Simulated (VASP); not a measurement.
Set up this calculation in VASP 6.6.1, as the native input.

| Item | Value |
| --- | --- |
| Task | single point |
| Functional | PBE |
| Dispersion | D4 |
| Potentials or basis | VASP PAW PBE potentials, release 64 (O, Hf_pv, C) |
| Cutoff | 520 eV |
| k mesh | 12 × 12 × 1 |
| Occupations | gaussian, width 0.04 eV |
| Spin | no spin polarisation |
| Dipole correction | yes |
| Further INCAR settings | ALGO = Normal; EDIFF = 1e-06; NBANDS = 26; NELMDL = -8 |

The structure of Hf2CO2 lies in POSCAR:

```
Hf2CO2
1.0
    3.3172987656      0.0000000000      0.0000000000
   -1.6586493828      2.8728650030      0.0000000000
    0.0000000000      0.0000000000     22.7800000000
O Hf C
2 2 1
Direct
    0.0000000000      0.0000000000      0.4693936088
    0.3333333333      0.6666666667      0.6690064479
    0.3333333333      0.6666666667      0.5090323487
    0.0000000000      0.0000000000      0.6291330385
    0.6666666667      0.3333333333      0.5690737873
```

One way to write it, as run:

INCAR

```
SYSTEM = Hf2CO2
ALGO = Normal
DIPOL = 0.5 0.5 0.569
EDIFF = 1E-6
ENCUT = 520
GGA = PE
GGA_COMPAT = .False.
IDIPOL = 3
ISIF = 2
ISMEAR = 0
IVDW = 13
LASPH = .True.
LCHARG = .True.
LDIPOL = .True.
LELF = .True.
LREAL = .False.
LVACPOTAV = .True.
LVHAR = .True.
LWAVE = .False.
NBANDS = 26
NELM = 120
NELMDL = -8
PREC = Accurate
SIGMA = 0.04
```

KPOINTS

```
k-points
0
Gamma
  12 12 1
  0 0 0
```

Potentials or basis: VASP PAW PBE potentials, release 64 (O, Hf_pv, C).

Launch:

```sh
$ cat potpaw_PBE.64/O/POTCAR potpaw_PBE.64/Hf_pv/POTCAR potpaw_PBE.64/C/POTCAR > POTCAR
$ mpirun -np 1 vasp_std > vasp.out
```

Results of the run:

- Largest force: 0.175 eV/Å
- Band gap on the k mesh: 1.14 eV (least direct gap 2.20 eV)
- Dispersion energy per atom: -0.148 eV

Caveat: spin-orbit coupling is left out, which moves the levels of the heavy elements.

It took 7.1 min on 1 thread of Intel Xeon 8481C, with other jobs on the host, peak memory 0.43 GiB.
